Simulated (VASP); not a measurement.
# As in VASP: further runs

The runs below take As through single point, with PBE+D3(BJ).

Everything below comes from runs of VASP 6.6.1. Logs are shortened: lines on timing, memory, paths and dates and some standing lists are left out, and cuts for length are marked.

### 1 The cell of the first run

The cell holds a slab with vacuum, 4 atoms: a = 3.572 Å, b = 3.572 Å, c = 20.295 Å, α = 90.00°, β = 90.00°, γ = 120.00°.

### 2 Single point, PBE+D3(BJ) (layers slid over each other, then relaxed in part)

File INCAR:

```
SYSTEM = As
ALGO = Normal ; DIPOL = 0.5 0.5 0.374
EDIFF = 1E-7 ; ENCUT = 520
GGA = PE ; IDIPOL = 3
ISIF = 2 ; ISMEAR = 0
IVDW = 12 ; LASPH = .TRUE.
LCHARG = .TRUE. ; LDIPOL = .TRUE.
LELF = .TRUE. ; LREAL = .FALSE.
LVACPOTAV = .TRUE. ; LVHAR = .TRUE.
LWAVE = .FALSE. ; NBANDS = 18
NELM = 60 ; PREC = Accurate
SIGMA = 0.05
```

File KPOINTS:

```
k-points
0
G
  9 9 1
  0 0 0
```

File POSCAR:

```
As
1.0
    3.5716242768      0.0000000000      0.0000000000
   -1.7858121384      3.0931173565      0.0000000000
    0.0000000000      0.0000000000     20.2951239260
As
4
Direct
    0.3333333333      0.6666666667      0.2217281361
    0.6666666667      0.3333333333      0.2905484699
    0.6666666667      0.6666666667      0.4565694121
    0.3333333333      1.0000000000      0.5253900207
```

Potentials or basis: VASP PAW PBE potentials, release 64 (As).

Run with:

```
$ cat potpaw_PBE.64/As/POTCAR > POTCAR
$ mpirun -np 1 vasp_std > vasp.out
```

OUTCAR:

```text
SYSTEM = As
   EDIFF = 1E-7
   ENCUT = 520
   GGA = PE
   ISIF = 2
   ISMEAR = 0
   IVDW = 12
   LASPH = .TRUE.
   LREAL = .FALSE.
   NELM = 60
   PREC = Accurate
 IVDW          = 12

 ion  position               nearest neighbor table
   1  0.333  0.667  0.222-   2 2.49   2 2.49   2 2.49
   2  0.667  0.333  0.291-   1 2.49   1 2.49   1 2.49
   3  0.667  0.667  0.457-   4 2.49   4 2.49   4 2.49
   4  0.333  0.000  0.525-   3 2.49   3 2.49   3 2.49

  LATTYP: Found a hexagonal cell.
 ALAT       =     3.5716242768
 C/A-ratio  =     5.6823233221

  Lattice vectors:

 A1 = (   3.5716242768,   0.0000000000,   0.0000000000)
 A2 = (  -1.7858121384,   3.0931173565,   0.0000000000)
 A3 = (   0.0000000000,   0.0000000000,  20.2951239260)

Analysis of symmetry for initial positions (statically):
=====================================================================
 Subroutine PRICEL returns:
 Original cell was already a primitive cell.

 Routine SETGRP: Setting up the symmetry group for a
 hexagonal supercell.

 Subroutine GETGRP returns: Found  2 space group operations
 (whereof  1 operations were pure point group operations)
 out of a pool of 24 trial point group operations.

The static configuration has the point symmetry C_1 .
 The point group associated with its full space group is C_2 .

Analysis of symmetry for dynamics (positions and initial velocities):
=====================================================================
 Subroutine PRICEL returns:
 Original cell was already a primitive cell.

 Routine SETGRP: Setting up the symmetry group for a
 hexagonal supercell.

 Subroutine GETGRP returns: Found  2 space group operations
 (whereof  1 operations were pure point group operations)
 out of a pool of 24 trial point group operations.

The dynamic configuration has the point symmetry C_1 .
 The point group associated with its full space group is C_2 .

 Subroutine INISYM returns: Found  2 space group operations
 (whereof  1 operations are pure point group operations),
 and found     1 'primitive' translations

----------------------------------------------------------------------------------------

                                     Primitive cell

  volume of cell :     224.2094

  direct lattice vectors                    reciprocal lattice vectors
     3.571624277  0.000000000  0.000000000     0.279984658  0.161649217  0.000000000
    -1.785812138  3.093117357  0.000000000     0.000000000  0.323298435  0.000000000
     0.000000000  0.000000000 20.295123926     0.000000000  0.000000000  0.049272919

  length of vectors
     3.571624277  3.571624277 20.295123926     0.323298435  0.323298435  0.049272919

  position of ions in fractional coordinates (direct lattice)
     0.333333333  0.666666667  0.221728136
     0.666666667  0.333333333  0.290548470
     0.666666667  0.666666667  0.456569412
     0.333333333  0.000000000  0.525390021

  ion indices of the primitive-cell ions
   primitive index   ion index
                 1           1
                 2           2
                 3           3
                 4           4

----------------------------------------------------------------------------------------

 KPOINTS: k-points

Automatic generation of k-mesh.
 Grid dimensions read from file:
 generate k-points for:    9    9    1

 Generating k-lattice:

  Cartesian coordinates                     Fractional coordinates (reciprocal lattice)
     0.031109406  0.017961024  0.000000000     0.111111111  0.000000000  0.000000000
     0.000000000  0.035922048  0.000000000     0.000000000  0.111111111  0.000000000
     0.000000000  0.000000000  0.049272919     0.000000000  0.000000000  1.000000000

  Length of vectors
     0.035922048  0.035922048  0.049272919

  Shift w.r.t. Gamma in fractional coordinates (k-lattice)
     0.000000000  0.000000000  0.000000000

 Subroutine IBZKPT returns following result:
 ===========================================

 Found     25 irreducible k-points:

 Following reciprocal coordinates:
            Coordinates               Weight
  0.000000  0.000000  0.000000      1.000000
  0.111111  0.000000  0.000000      2.000000
  0.000000  0.111111  0.000000      4.000000
  0.222222 -0.000000  0.000000      2.000000
  0.000000  0.222222  0.000000      4.000000
  0.333333  0.000000  0.000000      2.000000
[... 16 lines left out ...]
 -0.222222 -0.444444  0.000000      4.000000
  0.444444  0.333333  0.000000      4.000000
   k-points           NKPTS =     25   k-points in BZ     NKDIM =     25   number of bands    NBANDS=     18
   number of dos      NEDOS =    301   number of ions     NIONS =      4
   total plane-waves  NPLWV = 125440
   dimension x,y,z NGX =    28 NGY =   28 NGZ =  160
   dimension x,y,z NGXF=    56 NGYF=   56 NGZF=  320
   ions per type =               4
   NGX,Y,Z   is equivalent  to a cutoff of  13.03, 13.03, 13.11 a.u.
   NGXF,Y,Z  is equivalent  to a cutoff of  26.07, 26.07, 26.21 a.u.
 SYSTEM =  As
   PREC   = accura    normal or accurate (medium, high low for compatibility)
   ISTART =      0    job   : 0-new  1-cont  2-samecut
   ICHARG =      2    charge: 1-file 2-atom 10-const
   ISPIN  =      1    spin polarized calculation?
   LNONCOLLINEAR =      F non collinear calculations
   LSORBIT =      F    spin-orbit coupling
   LASPH  =      T    aspherical Exc in radial PAW
   ENCUT  =  520.0 eV  38.22 Ry    6.18 a.u.   6.64  6.64 37.74*2*pi/ulx,y,z
   NELM   =     60;   NELMIN=  2; NELMDL= -5     # of ELM steps
   EDIFF  = 0.1E-06   stopping-criterion for ELM
   LREAL  =      F    real-space projection
   EDIFFG = 0.1E-05   stopping-criterion for IOM
   NSW    =      0    number of steps for IOM
   IBRION =     -1    ionic relax: 0-MD 1-quasi-New 2-CG
   NFREE  =      0    steps in history (QN), initial steepest desc. (CG)
   ISIF   =      2    stress and relaxation
   ISYM   =      2    0-nonsym 1-usesym 2-fastsym
   POTIM  = 0.5000    time-step for ionic-motion
   TEBEG  =    0.0;   TEEND  =   0.0 temperature during run
   PSTRESS=    0.0 pullay stress
   NELECT =      20.0000    total number of electrons
   NUPDOWN=      -1.0000    fix difference up-down
   EMIN   =  10.00;   EMAX   =-10.00  energy-range for DOS
   EFERMI =   0.00;   METHOD = LEGACY
   ISMEAR =     0;   SIGMA  =   0.05  broadening in eV -4-tet -1-fermi 0-gaus
   EFERMI_NEDOS =   21; number of points for ismear=-14 and -15
   IALGO  =     38    algorithm
   IMIX   =      4    mixing-type and parameters
     AMIX     =   0.40;   BMIX     =  1.00
     AMIX_MAG =   1.60;   BMIX_MAG =  1.00
  volume/ion in A,a.u.               =      56.05       378.26
  Fermi-wavevector in a.u.,A,eV,Ry     =   0.731476  1.382290  7.279898  0.535057
  Thomas-Fermi vector in A             =   1.823703
   LORBIT       =      0    0 simple, 1 ext, 2 COOP (PROOUT), +10 PAW based schemes
   GGA     = PE    functional components
   LHFCALC =     F    Hartree Fock is set to
   AEXX    =    0.0000 exact exchange contribution
   IVDW    =    12    specifies the selected vdW correction
   LEPSILON=     F    determine dielectric tensor
   LRPA    =     F    only Hartree local field effects (RPA)
 non-spin polarized calculation
 Gauss-broadening in eV      SIGMA  =   0.05
  energy-cutoff  :      520.00
  volume of cell :      224.21
 maximum number of plane-waves:      6099
   NGX = 13   NGY = 13   NGZ = 75

 dipolmoment           0.000000      0.000000     -0.000022 electrons x Angstroem

 number of electron      20.0000002 magnetization

 dipolmoment           0.000000      0.000000      0.000031 electrons x Angstroem

 Free energy of the ion-electron system (eV)
  ---------------------------------------------------
  ext. energy  EPLUGINS =         0.00000000
  ---------------------------------------------------
  free energy    TOTEN  =       -18.60634711 eV

  energy without entropy =      -18.60634711  energy(sigma->0) =      -18.60634711

 E-fermi :  -1.0799     XC(G=0):  -4.6669

 val. band max:       -1.3039782519   @ k =   0.1111   0.0000   0.0000
 cond. band min:      -0.3124925809   @ k =   0.3333   0.0000   0.0000
 fundamental gap:      0.9914856709
 Fermi energy:        -1.0798683835

 k-point     1 :       0.0000    0.0000    0.0000
  band No.  band energies     occupation
      1     -15.2610      2.00000
      2     -15.1741      2.00000
      3      -9.1408      2.00000
      4      -8.5461      2.00000
      5      -2.8987      2.00000
      6      -1.5590      2.00000
[... 10 lines left out ...]
     17       3.2770      0.00000
     18       3.5447      0.00000

 k-point     2 :       0.1111    0.0000    0.0000
  band No.  band energies     occupation
      1     -15.0932      2.00000
      2     -15.0061      2.00000
      3      -9.0945      2.00000
      4      -8.5337      2.00000
      5      -3.1093      2.00000
      6      -2.8577      2.00000
[... 10 lines left out ...]
     17       3.5007      0.00000
     18       3.7564      0.00000

 k-point     3 :       0.0000    0.1111    0.0000
  band No.  band energies     occupation
      1     -15.0930      2.00000
      2     -15.0063      2.00000
      3      -9.0907      2.00000
      4      -8.5375      2.00000
      5      -3.1091      2.00000
      6      -2.8948      2.00000
[... 10 lines left out ...]
     17       3.5013      0.00000
     18       3.7585      0.00000

 k-point     4 :       0.2222   -0.0000    0.0000
  band No.  band energies     occupation
      1     -14.5991      2.00000
      2     -14.5113      2.00000
      3      -9.1025      2.00000
      4      -8.6715      2.00000
      5      -4.7663      2.00000
      6      -4.4428      2.00000
[... 10 lines left out ...]
     17       4.0202      0.00000
     18       4.3321      0.00000

 k-point     5 :       0.0000    0.2222    0.0000
  band No.  band energies     occupation
      1     -14.5978      2.00000
      2     -14.5124      2.00000
      3      -9.0844      2.00000
      4      -8.6901      2.00000
      5      -4.7565      2.00000
      6      -4.4643      2.00000
[... 10 lines left out ...]
     17       4.0275      0.00000
     18       4.3327      0.00000

 k-point     6 :       0.3333    0.0000    0.0000
  band No.  band energies     occupation
      1     -13.8210      2.00000
      2     -13.7315      2.00000
      3      -9.6264      2.00000
      4      -9.3951      2.00000
      5      -5.5783      2.00000
      6      -5.0867      2.00000
[... 10 lines left out ...]
     17       4.7953      0.00000
     18       4.9800      0.00000

 k-point     7 :       0.0000    0.3333    0.0000
  band No.  band energies     occupation
      1     -13.8167      2.00000
      2     -13.7352      2.00000
      3      -9.5918      2.00000
      4      -9.4290      2.00000
      5      -5.5746      2.00000
      6      -5.1006      2.00000
[... 10 lines left out ...]
     17       4.7780      0.00000
     18       4.9222      0.00000

 k-point     8 :       0.4444   -0.0000    0.0000
  band No.  band energies     occupation
      1     -12.9528      2.00000
      2     -12.8601      2.00000
      3     -10.5906      2.00000
      4     -10.4521      2.00000
      5      -5.4365      2.00000
      6      -4.9144      2.00000
[... 10 lines left out ...]
     17       4.4104      0.00000
     18       5.3617      0.00000
[... 229 lines left out ...]
     17       4.8304      0.00000
     18       5.4410      0.00000

 k-point    20 :       0.2222    0.2222    0.0000
  band No.  band energies     occupation
      1     -13.3611      2.00000
      2     -13.2749      2.00000
      3      -9.9283      2.00000
      4      -9.7833      2.00000
      5      -5.1720      2.00000
      6      -4.9816      2.00000
[... 10 lines left out ...]
     17       5.4006      0.00000
     18       5.4657      0.00000

 k-point    21 :      -0.2222    0.4444    0.0000
  band No.  band energies     occupation
      1     -13.3564      2.00000
      2     -13.2790      2.00000
      3      -9.9120      2.00000
      4      -9.7987      2.00000
      5      -5.1786      2.00000
      6      -5.0087      2.00000
[... 10 lines left out ...]
     17       5.3779      0.00000
     18       5.4880      0.00000

 k-point    22 :       0.3333    0.2222    0.0000
  band No.  band energies     occupation
      1     -12.4738      2.00000
      2     -12.3833      2.00000
      3     -10.8228      2.00000
      4     -10.7269      2.00000
      5      -5.6901      2.00000
      6      -5.6173      2.00000
[... 10 lines left out ...]
     17       5.7086      0.00000
     18       5.9761      0.00000

 k-point    23 :      -0.2222   -0.4444    0.0000
  band No.  band energies     occupation
      1     -12.4606      2.00000
      2     -12.3954      2.00000
      3     -10.8185      2.00000
      4     -10.7311      2.00000
      5      -5.7039      2.00000
      6      -5.6138      2.00000
[... 10 lines left out ...]
     17       5.7420      0.00000
     18       6.1862      0.00000

 k-point    24 :       0.4444    0.3333    0.0000
  band No.  band energies     occupation
      1     -12.4658      2.00000
      2     -12.3908      2.00000
      3     -10.8143      2.00000
      4     -10.7352      2.00000
      5      -5.7013      2.00000
      6      -5.6156      2.00000
[... 10 lines left out ...]
     17       5.7472      0.00000
     18       6.0652      0.00000

 [... further k-points ...]

------------------------ aborting loop because EDIFF is reached ----------------------------------------

 Edisp (eV)   -1.07700

 E8    (eV) :    -0.4700

  FORCE on cell =-STRESS in cart. coord.  units (eV):
  Direction    XX          YY          ZZ          XY          YZ          ZX
  --------------------------------------------------------------------------------------
  -------------------------------------------------------------------------------------
  Total       0.23917     0.37297     0.23905    -0.11587     0.33083    -0.19100
  in kB       1.70911     2.66523     1.70826    -0.82802     2.36404    -1.36488
  external pressure =        2.03 kB  Pullay stress =        0.00 kB

 VOLUME and BASIS-vectors are now :
 -----------------------------------------------------------------------------
  energy-cutoff  :      520.00
  volume of cell :      224.21
      direct lattice vectors                 reciprocal lattice vectors
     3.571624277  0.000000000  0.000000000     0.279984658  0.161649217  0.000000000
    -1.785812138  3.093117357  0.000000000     0.000000000  0.323298435  0.000000000
     0.000000000  0.000000000 20.295123926     0.000000000  0.000000000  0.049272919

 POSITION                                       TOTAL-FORCE (eV/Angst)
 -----------------------------------------------------------------------------------
     -0.00000      2.06208      4.50000         0.011042     -0.025973     -0.091190
      1.78581      1.03104      5.89672         0.034021     -0.052078      0.091744
      1.19054      2.06208      9.26613        -0.028090      0.055502     -0.091744
      1.19054      0.00000     10.66286        -0.016972      0.022549      0.091190
 -----------------------------------------------------------------------------------
    total drift:                                0.000053      0.000021      0.002409

  FREE ENERGIE OF THE ION-ELECTRON SYSTEM (eV)
  ---------------------------------------------------
  free  energy   TOTEN  =       -19.6833515754 eV

  energy  without entropy=      -19.6833515754  energy(sigma->0) =      -19.68335158

 vacuum level on the upper side and lower side of the slab         3.779         3.779
```

Wall time 5.4 min (1 thread of Intel Xeon 8259CL, shared host); peak memory 0.37 GiB.

Results:

```
Free energy                : -19.6834 eV
Largest force              : 0.111 eV/Å
Band gap on the k mesh     : 0.99 eV (least direct gap 1.53 eV)
Dispersion energy per atom : -0.269 eV
```

Forces on the atoms (eV/Å):
```
As   0.011 -0.026 -0.091
As   0.034 -0.052  0.092
As  -0.028  0.056 -0.092
As  -0.017  0.023  0.091
```

Caveat: the cell differs from its parent crystal (layers slid over each other, then relaxed in part).

### 3 Single point, PBE+D3(BJ) (layers slid over each other, then relaxed in part)

File INCAR:

```
PREC = Accurate
ENCUT = 520
EDIFF = 1E-6
ISMEAR = 0
SIGMA = 0.05
LREAL = F
LASPH = T
NELM = 80
ALGO = Normal
ISIF = 2
LWAVE = F
LCHARG = F
LDIPOL = T
IDIPOL = 3
DIPOL = 0.5 0.5 0.383
GGA = PE
IVDW = 12
NBANDS = 18
```

File KPOINTS:

```
regular mesh
0
Gamma
  9 9 1
```

File POSCAR:

```
As
1.0
    3.5716242768      0.0000000000      0.0000000000
   -1.7858121384      3.0931173565      0.0000000000
    0.0000000000      0.0000000000     20.2951239260
As
4
Direct
    0.3333333333      0.6666666667      0.2217281361
    0.6666666667      0.3333333333      0.2905886435
    0.6666666667      0.5000000000      0.4744306734
    0.3333333333      0.8333333333      0.5432912502
```

Potentials or basis: VASP PAW PBE potentials, release 64 (As).

Run with:

```
$ cat potpaw_PBE.64/As/POTCAR > POTCAR
$ mpirun -np 1 vasp_std > vasp.out
```

Run time: 4.4 min. Hardware: 1 thread of Intel Xeon 8259CL, shared host; peak memory 0.37 GiB.

It converged, with:

| Quantity | Value |
| --- | --- |
| Free energy | -19.6462 eV |
| Largest force | 0.095 eV/Å |
| Band gap on the k mesh | 1.23 eV (least direct gap 1.71 eV) |
| Dispersion energy per atom | -0.257 eV |

Forces in eV/Å, atoms in the order of the input:
```
As   0.005 -0.010 -0.092
As   0.013 -0.021  0.091
As  -0.012  0.022 -0.091
As  -0.006  0.009  0.092
```

Levels at points of the mesh, in eV from the valence-band top:
| k point | band 8 | band 9 | band 10 | band 11 | band 12 | band 13 |
| --- | --- | --- | --- | --- | --- | --- |
| (0.00, 0.00, 0.00) | -0.05 | -0.04 | -0.03 | 1.86 | 2.30 | 3.43 |

Caveat: the cell differs from its parent crystal (layers slid over each other, then relaxed in part).
